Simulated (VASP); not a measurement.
# AgBr (Fm-3m) in VASP: notebook

AgBr is run at these levels: PBE, HSE06; tasks: single point.

Program: VASP 6.6.1. These are calculated values, not measurements. Logs are shortened: lines on timing, memory, paths and dates and some standing lists are left out, and cuts for length are marked.

## 1. The cell of the first run

The structure is cubic, space group Fm-3m (No. 225). Conventional cell: a = 5.786 Å, b = 5.786 Å, c = 5.786 Å, α = 90.00°, β = 90.00°, γ = 90.00°. Ag (site symmetry m-3m) has 6 Br at 2.89 Å within 3.8 Å. Within 3.8 Å of Br (site symmetry m-3m) lie 6 Ag at 2.89 Å.

## 2. Single point, PBE, non-collinear spin, zero start, spin-orbit coupling

INCAR reads:

```
  PREC = Accurate
  ENCUT = 500
  EDIFF = 1E-6
  ISMEAR = -1
  SIGMA = 0.02
  LREAL = F
  LASPH = T
  NELM = 200
  ALGO = Normal
  ISIF = 2
  LWAVE = F
  LCHARG = F
  LNONCOLLINEAR = T
  MAGMOM = 0 0 0 0 0 0
  LORBIT = 11
  LSORBIT = T
  GGA_COMPAT = F
  LORBMOM = T
  LMAXMIX = 4
  GGA = PE
  NBANDS = 30
```

KPOINTS reads:

```
Automatic mesh
0
Gamma
  8 8 8
```

POSCAR reads:

```
AgBr
1.0
    0.0000000000      2.8927623052      2.8927623052
    2.8927623052      0.0000000000      2.8927623052
    2.8927623052      2.8927623052      0.0000000000
Ag Br
1 1
Direct
    0.0000000000      0.0000000000      0.0000000000
    0.5000000000      0.5000000000      0.5000000000
```

Potentials or basis: VASP PAW PBE potentials, release 64 (Ag, Br).

Launch:

```
$ cat potpaw_PBE.64/Ag/POTCAR potpaw_PBE.64/Br/POTCAR > POTCAR
$ mpirun -np 1 vasp_ncl > vasp.out
```

OUTCAR:

```text
PREC = Accurate
   ENCUT = 500
   EDIFF = 1E-6
   ISMEAR = -1
   LREAL = F
   LASPH = T
   NELM = 200
   ISIF = 2
   LNONCOLLINEAR = T
   LORBIT = 11
   LSORBIT = T
   GGA = PE

 ion  position               nearest neighbor table
   1  0.000  0.000  0.000-   2 2.89   2 2.89   2 2.89   2 2.89   2 2.89   2 2.89
   2  0.500  0.500  0.500-   1 2.89   1 2.89   1 2.89   1 2.89   1 2.89   1 2.89

  LATTYP: Found a face centered cubic cell.
 ALAT       =     5.7855246104

  Lattice vectors:

 A1 = (   0.0000000000,   2.8927623052,   2.8927623052)
 A2 = (   2.8927623052,   0.0000000000,   2.8927623052)
 A3 = (   2.8927623052,   2.8927623052,   0.0000000000)

Analysis of symmetry for initial positions (statically):
=====================================================================
 Subroutine PRICEL returns:
 Original cell was already a primitive cell.

 Routine SETGRP: Setting up the symmetry group for a
 face centered cubic supercell.

 Subroutine GETGRP returns: Found 48 space group operations
 (whereof 48 operations were pure point group operations)
 out of a pool of 48 trial point group operations.

The static configuration has the point symmetry O_h .

Analysis of symmetry for dynamics (positions and initial velocities):
=====================================================================
 Subroutine PRICEL returns:
 Original cell was already a primitive cell.

 Routine SETGRP: Setting up the symmetry group for a
 face centered cubic supercell.

 Subroutine GETGRP returns: Found 48 space group operations
 (whereof 48 operations were pure point group operations)
 out of a pool of 48 trial point group operations.

The dynamic configuration has the point symmetry O_h .

Analysis of structural, dynamic, and magnetic symmetry:
=====================================================================
 Subroutine PRICEL returns:
 Original cell was already a primitive cell.

 Routine SETGRP: Setting up the symmetry group for a
 face centered cubic supercell.

 Subroutine GETGRP returns: Found 48 space group operations
 (whereof 48 operations were pure point group operations)
 out of a pool of 48 trial point group operations.

The overall configuration has the point symmetry O_h .

 Subroutine INISYM returns: Found 48 space group operations
 (whereof 48 operations are pure point group operations),
 and found     1 'primitive' translations

----------------------------------------------------------------------------------------

                                     Primitive cell

  volume of cell :      48.4137

  direct lattice vectors                    reciprocal lattice vectors
     0.000000000  2.892762305  2.892762305    -0.172845173  0.172845173  0.172845173
     2.892762305  0.000000000  2.892762305     0.172845173 -0.172845173  0.172845173
     2.892762305  2.892762305  0.000000000     0.172845173  0.172845173 -0.172845173

  length of vectors
     4.090983685  4.090983685  4.090983685     0.299376621  0.299376621  0.299376621

  position of ions in fractional coordinates (direct lattice)
     0.000000000  0.000000000  0.000000000
     0.500000000  0.500000000  0.500000000

  ion indices of the primitive-cell ions
   primitive index   ion index
                 1           1
                 2           2

----------------------------------------------------------------------------------------

 KPOINTS: Automatic mesh

Automatic generation of k-mesh.
 Grid dimensions read from file:
 generate k-points for:    8    8    8

 Generating k-lattice:

  Cartesian coordinates                     Fractional coordinates (reciprocal lattice)
    -0.021605647  0.021605647  0.021605647     0.125000000  0.000000000  0.000000000
     0.021605647 -0.021605647  0.021605647     0.000000000  0.125000000  0.000000000
     0.021605647  0.021605647 -0.021605647     0.000000000  0.000000000  0.125000000

  Length of vectors
[... 95 lines left out ...]

 number of electron      18.0000004 magnetization       0.0000000      0.0000000      0.0000000

 Free energy of the ion-electron system (eV)
  ---------------------------------------------------
  ext. energy  EPLUGINS =         0.00000000
  ---------------------------------------------------
  free energy    TOTEN  =        -5.04349017 eV

  energy without entropy =       -5.04349016  energy(sigma->0) =       -5.04349017

 E-fermi :   3.7288     XC(G=0):  -9.7419

 val. band max:        3.4182462967   @ k =   0.5000   0.0000   0.0000
 cond. band min:       4.0113473628   @ k =   0.0000   0.0000   0.0000
 fundamental gap:      0.5931010661
 Fermi energy:         3.7288242376

 k-point     1 :       0.0000    0.0000    0.0000
  band No.  band energies     occupation
      1     -11.5976      1.00000
      2     -11.5976      1.00000
      3       0.3136      1.00000
      4       0.3136      1.00000
      5       0.3136      1.00000
      6       0.3136      1.00000
[... 781 lines left out ...]
     29      15.8608      0.00000
     30      15.8608      0.00000

 [... further k-points ...]

------------------------ aborting loop because EDIFF is reached ----------------------------------------

  FORCE on cell =-STRESS in cart. coord.  units (eV):
  Direction    XX          YY          ZZ          XY          YZ          ZX
  --------------------------------------------------------------------------------------
  -------------------------------------------------------------------------------------
  Total        0.3515845      0.3515845      0.3515845     -0.0000000      0.0000000     -0.0000000
  in kB       11.6351513     11.6351513     11.6351513     -0.0000000      0.0000000     -0.0000000
  external PRESSURE =      11.6351513 kB  Pullay stress =       0.0000000 kB

 VOLUME and BASIS-vectors are now :
 -----------------------------------------------------------------------------
  energy-cutoff  :      500.00
  volume of cell :       48.41
      direct lattice vectors                 reciprocal lattice vectors
     0.000000000  2.892762305  2.892762305    -0.172845173  0.172845173  0.172845173
     2.892762305  0.000000000  2.892762305     0.172845173 -0.172845173  0.172845173
     2.892762305  2.892762305  0.000000000     0.172845173  0.172845173 -0.172845173

 POSITION                                       TOTAL-FORCE (eV/Angst)
 -----------------------------------------------------------------------------------
      0.00000      0.00000      0.00000         0.000000      0.000000      0.000000
      2.89276      2.89276      2.89276        -0.000000     -0.000000     -0.000000
 -----------------------------------------------------------------------------------
    total drift:                                0.000000      0.000000      0.000000

  FREE ENERGIE OF THE ION-ELECTRON SYSTEM (eV)
  ---------------------------------------------------
  free  energy   TOTEN  =        -5.0434901660 eV

  energy  without entropy=       -5.0434901642  energy(sigma->0) =       -5.04349017

 orbital moment (x)

 # of ion     p       d       tot
 ----------------------------------------
  1         0.000   0.000   0.000
  2        -0.000   0.000  -0.000
 ----------------------------------------
           -0.000   0.000  -0.000

 orbital moment (y)

 # of ion     p       d       tot
 ----------------------------------------
  1         0.000  -0.000  -0.000
  2        -0.000  -0.000  -0.000
 ----------------------------------------
           -0.000  -0.000  -0.000

 orbital moment (z)

 # of ion     p       d       tot
 ----------------------------------------
  1         0.000   0.000   0.000
  2         0.000   0.000   0.000
 ----------------------------------------
            0.000   0.000   0.000

 Spin-Orbit-Coupling matrix elements

 Ion:    1  E_soc:     -0.0391802
 l=   1
     0.0000000    -0.0010314    -0.0010314
    -0.0010314     0.0000000    -0.0010314
    -0.0010314    -0.0010314     0.0000000
 l=   2
     0.0000000    -0.0011049     0.0000000    -0.0011049    -0.0043937
    -0.0011049     0.0000000    -0.0032953    -0.0011049    -0.0010984
     0.0000000    -0.0032953     0.0000000    -0.0032953     0.0000000
    -0.0011049    -0.0011049    -0.0032953     0.0000000    -0.0010984
    -0.0043937    -0.0010984     0.0000000    -0.0010984     0.0000000
 l=   3
     0.0000000     0.0000000     0.0000000     0.0000000     0.0000000     0.0000000     0.0000000
     0.0000000     0.0000000     0.0000000     0.0000000     0.0000000     0.0000000     0.0000000
     0.0000000     0.0000000     0.0000000     0.0000000     0.0000000     0.0000000     0.0000000
     0.0000000     0.0000000     0.0000000     0.0000000     0.0000000     0.0000000     0.0000000
     0.0000000     0.0000000     0.0000000     0.0000000     0.0000000     0.0000000     0.0000000
     0.0000000     0.0000000     0.0000000     0.0000000     0.0000000     0.0000000     0.0000000
     0.0000000     0.0000000     0.0000000     0.0000000     0.0000000     0.0000000     0.0000000

 Ion:    2  E_soc:     -0.0573171
 l=   1
     0.0000000    -0.0095406    -0.0095406
    -0.0095406     0.0000000    -0.0095406
    -0.0095406    -0.0095406     0.0000000
 l=   2
     0.0000000     0.0000003     0.0000000     0.0000003    -0.0000125
     0.0000003     0.0000000    -0.0000094     0.0000003    -0.0000031
     0.0000000    -0.0000094     0.0000000    -0.0000094     0.0000000
     0.0000003     0.0000003    -0.0000094     0.0000000    -0.0000031
    -0.0000125    -0.0000031     0.0000000    -0.0000031     0.0000000
 l=   3
     0.0000000     0.0000000     0.0000000     0.0000000     0.0000000     0.0000000     0.0000000
     0.0000000     0.0000000     0.0000000     0.0000000     0.0000000     0.0000000     0.0000000
     0.0000000     0.0000000     0.0000000     0.0000000     0.0000000     0.0000000     0.0000000
     0.0000000     0.0000000     0.0000000     0.0000000     0.0000000     0.0000000     0.0000000
     0.0000000     0.0000000     0.0000000     0.0000000     0.0000000     0.0000000     0.0000000
     0.0000000     0.0000000     0.0000000     0.0000000     0.0000000     0.0000000     0.0000000
     0.0000000     0.0000000     0.0000000     0.0000000     0.0000000     0.0000000     0.0000000

 total charge

# of ion       s       p       d       tot
------------------------------------------
    1        0.221   0.145   9.351   9.717
    2        1.616   3.194   0.025   4.835
--------------------------------------------------
tot          1.837   3.338   9.376  14.552

 magnetization (x)

# of ion       s       p       d       tot
------------------------------------------
    1        0.000   0.000   0.000   0.000
    2        0.000   0.000   0.000   0.000
--------------------------------------------------
tot          0.000   0.000   0.000   0.000

 magnetization (y)

# of ion       s       p       d       tot
------------------------------------------
    1        0.000   0.000   0.000   0.000
    2        0.000   0.000  -0.000  -0.000
--------------------------------------------------
tot          0.000   0.000  -0.000  -0.000

 magnetization (z)

# of ion       s       p       d       tot
------------------------------------------
    1        0.000   0.000   0.000   0.000
    2       -0.000   0.000   0.000   0.000
--------------------------------------------------
tot          0.000   0.000   0.000   0.000
```

Run time: 2 min. Hardware: 1 thread of Oxide Virtual Turin-like, shared host; peak memory 0.26 GiB.

What came out:

```yaml
Free_energy: -5.0435 eV
Pressure: 1.2 GPa
Net_moment: 0.00 μB per cell
Valence_electrons_inside_the_program's_atomic_spheres: Ag 9.72; Br 4.83
```

Moments on the atoms (μB; x, y, z):
```
Ag  0.00 0.00 0.00
Br  0.00 0.00 0.00
```

## 3. Single point, HSE06

POSCAR is that of step 2.

INCAR.step1 reads:

```
PREC = Accurate
ENCUT = 400
EDIFF = 1E-5
ISMEAR = 0
SIGMA = 0.01
LREAL = F
LASPH = T
NELM = 120
ALGO = Normal
ISIF = 2
LWAVE = T
LCHARG = F
GGA = PE
NBANDS = 16
GGA_COMPAT = F
```

INCAR.step2 reads:

```
PREC = Accurate
ENCUT = 400
EDIFF = 1E-6
ISMEAR = 0
SIGMA = 0.01
LREAL = F
LASPH = T
NELM = 120
ALGO = Normal
ISIF = 2
LWAVE = F
LCHARG = F
GGA = PE
LHFCALC = T
HFSCREEN = 0.2079
PRECFOCK = Normal
ISTART = 1
NBANDS = 16
GGA_COMPAT = F
```

KPOINTS reads:

```
regular mesh
0
Gamma
  6 6 6
```

Potentials or basis: VASP PAW PBE potentials, release 64 (Ag, Br).

Launch:

```
$ cat potpaw_PBE.64/Ag/POTCAR potpaw_PBE.64/Br/POTCAR > POTCAR
$ cp INCAR.step1 INCAR
$ mpirun -np 1 vasp_std > vasp.out
$ cp INCAR.step2 INCAR
$ mpirun -np 1 vasp_std > vasp.out
```

OUTCAR:

```text
PREC = Accurate
   ENCUT = 400
   EDIFF = 1E-6
   ISMEAR = 0
   LREAL = F
   LASPH = T
   NELM = 120
   ISIF = 2
   GGA = PE
   LHFCALC = T
   HFSCREEN = 0.2079
   PRECFOCK = Normal
   ISTART = 1

 ion  position               nearest neighbor table
   1  0.000  0.000  0.000-   2 2.89   2 2.89   2 2.89   2 2.89   2 2.89   2 2.89
   2  0.500  0.500  0.500-   1 2.89   1 2.89   1 2.89   1 2.89   1 2.89   1 2.89

  LATTYP: Found a face centered cubic cell.
 ALAT       =     5.7855246104

  Lattice vectors:

 A1 = (   0.0000000000,   2.8927623052,   2.8927623052)
 A2 = (   2.8927623052,   0.0000000000,   2.8927623052)
 A3 = (   2.8927623052,   2.8927623052,   0.0000000000)

Analysis of symmetry for initial positions (statically):
=====================================================================
 Subroutine PRICEL returns:
 Original cell was already a primitive cell.

 Routine SETGRP: Setting up the symmetry group for a
 face centered cubic supercell.

 Subroutine GETGRP returns: Found 48 space group operations
 (whereof 48 operations were pure point group operations)
 out of a pool of 48 trial point group operations.

The static configuration has the point symmetry O_h .

Analysis of symmetry for dynamics (positions and initial velocities):
=====================================================================
 Subroutine PRICEL returns:
 Original cell was already a primitive cell.

 Routine SETGRP: Setting up the symmetry group for a
 face centered cubic supercell.

 Subroutine GETGRP returns: Found 48 space group operations
 (whereof 48 operations were pure point group operations)
 out of a pool of 48 trial point group operations.

The dynamic configuration has the point symmetry O_h .

 Subroutine INISYM returns: Found 48 space group operations
[... 111 lines left out ...]
  Thomas-Fermi vector in A             =   2.313531
   LORBIT       =      0    0 simple, 1 ext, 2 COOP (PROOUT), +10 PAW based schemes
   GGA     = PE    functional components
   LHFCALC =     T    Hartree Fock is set to
   PRECFOCK=normal    Normal, Fast or Accurate (Low or Medium for compatibility)
   ENCUT4O =  -1.0   cutoff for four orbital integrals eV
   NKREDX  =     1    reduce k-point grid by
   NKREDY  =     1    reduce k-point grid by
   NKREDZ  =     1    reduce k-point grid by
   AEXX    =    0.2500 exact exchange contribution
   HFSCREEN=    0.2079 screening length (either q_TF or 0.3 A-1)
   HFSCREENC=   0.2079 screening length for correlation (either q_TF or 0.3 A-1)
   ENCUTFOCK=  -1.0 apply spherical cutoff to Coloumb kernel
   IVDW    =     0    specifies the selected vdW correction
   LEPSILON=     F    determine dielectric tensor
   LRPA    =     F    only Hartree local field effects (RPA)
 non-spin polarized calculation
 Gauss-broadening in eV      SIGMA  =   0.01
  energy-cutoff  :      400.00
  volume of cell :       48.41
 maximum number of plane-waves:       899
  NGX = 24; NGY = 24; NGZ = 24

 number of electron      17.9999992 magnetization

 Free energy of the ion-electron system (eV)
  ---------------------------------------------------
  ext. energy  EPLUGINS =         0.00000000
  ---------------------------------------------------
  free energy    TOTEN  =        -6.09930661 eV

  energy without entropy =       -6.09930661  energy(sigma->0) =       -6.09930661

 E-fermi :   2.4670     XC(G=0):  -8.0469

 val. band max:        2.4185790687   @ k =   0.5000   0.0000   0.0000
 cond. band min:       4.4250173063   @ k =   0.0000   0.0000   0.0000
 fundamental gap:      2.0064382376
 Fermi energy:         2.4670410480

 k-point     1 :       0.0000    0.0000    0.0000
  band No.  band energies     occupation
      1     -13.5321      2.00000
      2      -0.8352      2.00000
      3      -0.8352      2.00000
      4      -0.8018      2.00000
      5      -0.8018      2.00000
      6      -0.8018      2.00000
[... 281 lines left out ...]
      3      -1.7025      2.00000
      4      -1.3843      2.00000
      5      -0.4254      2.00000
      6      -0.4189      2.00000
[... 8 lines left out ...]
     15      17.6806      0.00000
     16      18.8990      0.00000

------------------------ aborting loop because EDIFF is reached ----------------------------------------

  FORCE on cell =-STRESS in cart. coord.  units (eV):
  Direction    XX          YY          ZZ          XY          YZ          ZX
  --------------------------------------------------------------------------------------
  -------------------------------------------------------------------------------------
  Total        0.1893053      0.1893053      0.1893053      0.0000000      0.0000000      0.0000000
  in kB        6.2647689      6.2647689      6.2647689      0.0000000      0.0000000      0.0000000
  external PRESSURE =       6.2647689 kB  Pullay stress =       0.0000000 kB

 VOLUME and BASIS-vectors are now :
 -----------------------------------------------------------------------------
  energy-cutoff  :      400.00
  volume of cell :       48.41
      direct lattice vectors                 reciprocal lattice vectors
     0.000000000  2.892762305  2.892762305    -0.172845173  0.172845173  0.172845173
     2.892762305  0.000000000  2.892762305     0.172845173 -0.172845173  0.172845173
     2.892762305  2.892762305  0.000000000     0.172845173  0.172845173 -0.172845173

 POSITION                                       TOTAL-FORCE (eV/Angst)
 -----------------------------------------------------------------------------------
      0.00000      0.00000      0.00000        -0.000000      0.000000     -0.000000
      2.89276      2.89276      2.89276         0.000000     -0.000000      0.000000
 -----------------------------------------------------------------------------------
    total drift:                                0.000001      0.000002      0.000002

  FREE ENERGIE OF THE ION-ELECTRON SYSTEM (eV)
  ---------------------------------------------------
  free  energy   TOTEN  =        -6.0993066075 eV

  energy  without entropy=       -6.0993066075  energy(sigma->0) =       -6.09930661
```

OUTCAR.step1:

```text
PREC = Accurate
   ENCUT = 400
   EDIFF = 1E-5
   ISMEAR = 0
   LREAL = F
   LASPH = T
[... 513 lines left out ...]
 -----------------------------------------------------------------------------------
      0.00000      0.00000      0.00000        -0.000000     -0.000000     -0.000000
      2.89276      2.89276      2.89276         0.000000      0.000000      0.000000
 -----------------------------------------------------------------------------------
    total drift:                                0.000000      0.000000      0.000000

  FREE ENERGIE OF THE ION-ELECTRON SYSTEM (eV)
  ---------------------------------------------------
  free  energy   TOTEN  =        -4.9935926067 eV

  energy  without entropy=       -4.9935926067  energy(sigma->0) =       -4.99359261
```

Run time: 70 min. Hardware: 1 thread of Oxide Virtual Turin-like, shared host; peak memory 0.26 GiB.

Results:

```
Free energy            : -6.0993 eV
Pressure               : 0.6 GPa
Band gap on the k mesh : 2.01 eV (least direct gap 3.76 eV)
```

Levels at points of the mesh, in eV from the valence-band top:
```csv
k point,band 7,band 8,band 9,band 10,band 11,band 12
"(0.00, 0.00, 0.00)",-1.75,-1.75,-1.75,2.01,11.31,11.31
"(0.50, 0.00, 0.00)",-2.46,0.00,0.00,5.03,8.23,8.23
"(0.50, 0.50, 0.00)",-2.76,-2.69,-2.69,3.08,8.29,10.53
```

Caveat: the PAW data sets were made with another functional, which shifts forces and pressure a little. A k mesh can miss the band edges.
